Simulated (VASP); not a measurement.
A run of VASP 6.6.1:

INCAR

```
  PREC = Accurate
  ENCUT = 520
  EDIFF = 1E-6
  ISMEAR = -1
  SIGMA = 0.1
  LREAL = F
  LASPH = T
  NELM = 80
  ALGO = Normal
  ISIF = 2
  LWAVE = F
  LCHARG = F
  GGA = PS
  NBANDS = 15
```

The input KPOINTS:

```
regular mesh
0
Gamma
  10 10 10
```

Contents of POSCAR:

```
LaAs
1.0
    0.0000000000      3.0755000000      3.0755000000
    3.0755000000      0.0000000000      3.0755000000
    3.0755000000      3.0755000000      0.0000000000
La As
1 1
Direct
    0.5000000000      0.5000000000      0.5000000000
    0.0000000000      0.0000000000      0.0000000000
```

Potentials or basis: VASP PAW PBE potentials, release 64 (La, As).

The run is started by

```sh
$ cat potpaw_PBE.64/La/POTCAR potpaw_PBE.64/As/POTCAR > POTCAR
$ mpirun -np 1 vasp_std > vasp.out
```

Hardware: 1 thread of Intel(R) Xeon(R) Platinum 8488C (Sapphire Rapids) (shared host).

How long does it take, and how much memory?

Run time: 47 s on 1 thread of Intel(R) Xeon(R) Platinum 8488C (Sapphire Rapids) (shared host), peak memory 0.22 GiB. Counts: scf iterations 15, k points 47.
